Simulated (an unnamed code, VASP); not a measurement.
## Ti3Al3Cu2 in VASP and in the unnamed code

```xyz
8
Lattice="2.8479 0.0000 0.0000 0.0000 2.8479 0.0000 0.0000 0.0000 14.7988" Properties=species:S:1:pos:R:3 pbc="T T T"
Ti    0.0000    0.0000   10.8152
Ti    0.0000    0.0000    3.9837
Ti    0.0000    0.0000    0.0000
Al    1.4239    1.4239   12.7820
Al    1.4239    1.4239    2.0169
Al    0.0000    0.0000    7.3994
Cu    1.4239    1.4239    8.9637
Cu    1.4239    1.4239    5.8351
```

Alike in both runs: functional PBE; k mesh 12 × 12 × 2; occupations gaussian, width 0.1 eV; no spin polarisation.

The unnamed code relaxed the structure, and its values are those at the end. VASP's run is a single point on that final structure, the one shown.

|  | VASP | unnamed code |
| --- | --- | --- |
| version | VASP 6.6.1 | unnamed code |
| potentials or method | VASP PAW PBE potentials, release 64 (Ti_sv, Al, Cu) | scalar-relativistic, plane waves, PAW |
| plane-wave cutoff (eV) | 590 | 420 |
| valence electrons in the cell | 67 | 83 |

VASP gave:

```
gap on the k mesh at the Fermi level (eV) : none
pressure (GPa)                            : 0.1
rms of the force components (eV/Å)        : 0.007
```

Question: Which values does the unnamed code return?

Answer: gap on the k mesh at the Fermi level (eV): none; pressure (GPa): 0.0; rms of the force components (eV/Å): 0.001.

A gap of «none» marks a metal or a gap that the smearing closes. With one functional, cell and mesh, what is left measures potentials, basis and numerics. VASP's potentials hold 67 valence electrons a cell and the unnamed code's 83, so a difference there can come from the potentials and not from the codes.

Cost of the runs:

|  | VASP | unnamed code |
| --- | --- | --- |
| wall time | not given | 83 s |
| run on | 4 cores (one MPI rank each) | 1 thread |
| processor | AMD EPYC 7R43 (Zen 3) | Intel Xeon Platinum 8375C (Ice Lake) |
| launch command | `mpirun -np 4 vasp_std > vasp.out` | `dft run input.yaml --threads 1 --pin off --max-ram 2560MiB --backend cpu --events-out ev --progress --plain --runs-dir out` |

Each time is that of a single run on a host shared with other jobs, which can slow it. The unnamed code's time covers its whole relaxation, of 5 steps. The unnamed code was a development build. These times show the scale of the cost.
